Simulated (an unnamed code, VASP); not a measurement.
One calculation of CdTe, two programs

The input INCAR:

```
SYSTEM = CdTe
ALGO = Normal ; EDIFF = 1E-6
ENCUT = 500 ; GGA = PS
GGA_COMPAT = .False. ; ISIF = 2
ISMEAR = 0 ; LASPH = .True.
LCHARG = .False. ; LREAL = .False.
LWAVE = .False. ; NBANDS = 16
NELM = 120 ; PREC = Accurate
SIGMA = 0.05
```

The input KPOINTS:

```
k-points
0
Gamma
  8 8 8
  0 0 0
```

POSCAR

```
CdTe
1.0
    0.0000000000      3.2178757591      3.2178757591
    3.2178757591      0.0000000000      3.2178757591
    3.2178757591      3.2178757591      0.0000000000
Cd Te
1 1
Direct
   -0.0081360755      0.0081360755     -0.0081360755
    0.7571677805      0.7428322195      0.7571677805
```

Input for the unnamed code:

```yaml
crystal:
  lattice:
    - [0.0, 3.2178757591, 3.2178757591]
    - [3.2178757591, 0.0, 3.2178757591]
    - [3.2178757591, 3.2178757591, 0.0]
  atoms:
    - { symbol: Cd, position: [-0.0081360755, 0.0081360755, -0.0081360755] }
    - { symbol: Te, position: [0.7571677805, 0.7428322195, 0.7571677805] }
basis:
  ecutwfc: 420
kpoints:
  mp_grid: { grid: [8, 8, 8] }
hamiltonian:
  xc: pbesol
  pseudopotentials: { kind: paw, paw: { folder: soft_1 } }
scf:
  occupations: { method: gaussian, width: 0.05 }
output:
  forces: true
  stress: true
  eigenvalues: true
```

Change from the starting cell: mode 6 frozen in at -0.053 Å, equal normal strain along x, y and z -0.0083.

Alike in both runs: task single point; functional PBEsol; k mesh 8 × 8 × 8; occupations gaussian, width 0.05 eV; no spin polarisation.

```csv
,VASP,unnamed code
version,VASP 6.6.1,unnamed code
potentials or method,"VASP PAW PBE potentials, release 64 (Cd, Te), cutoff 500 eV","scalar-relativistic, plane waves, PAW"
valence electrons in the cell,18,36
```

VASP gave:

- gap on the k mesh at the Fermi level (eV): 0.67
- least direct gap on the mesh (eV): 0.67
- pressure (GPa): 1.4
- traceless stress, the component that is largest in VASP (GPa): 1.61
- rms of the force components (eV/Å): 0.276

Question: Which values does the unnamed code return?

Answer: gap on the k mesh at the Fermi level (eV): 0.66; least direct gap on the mesh (eV): 0.66; pressure (GPa): 1.3; traceless stress, the component that is largest in VASP (GPa): 1.57; rms of the force components (eV/Å): 0.271.

VASP's potentials were made for PBE, not for PBEsol, and the unnamed code warns of the same on its side. Atom by atom the forces differ by 0.006 eV/Å (rms over components). VASP's potentials hold 18 valence electrons a cell and the unnamed code's 36, so a difference there can come from the potentials and not from the codes.

Spin-orbit coupling is off throughout.

Cost of the runs:

- unnamed code: 3.9 s of wall time on 1 thread of an AMD EPYC 9R45 (Zen 5), started by `dft run input.yaml --threads 1 --pin off --max-ram 2048MiB --backend cpu --events-out ev --progress --plain --runs-dir out`.

Each run was timed once on a host shared with other jobs, which can slow it. A run may also have computed things that aren't shown. The unnamed code was a development build.
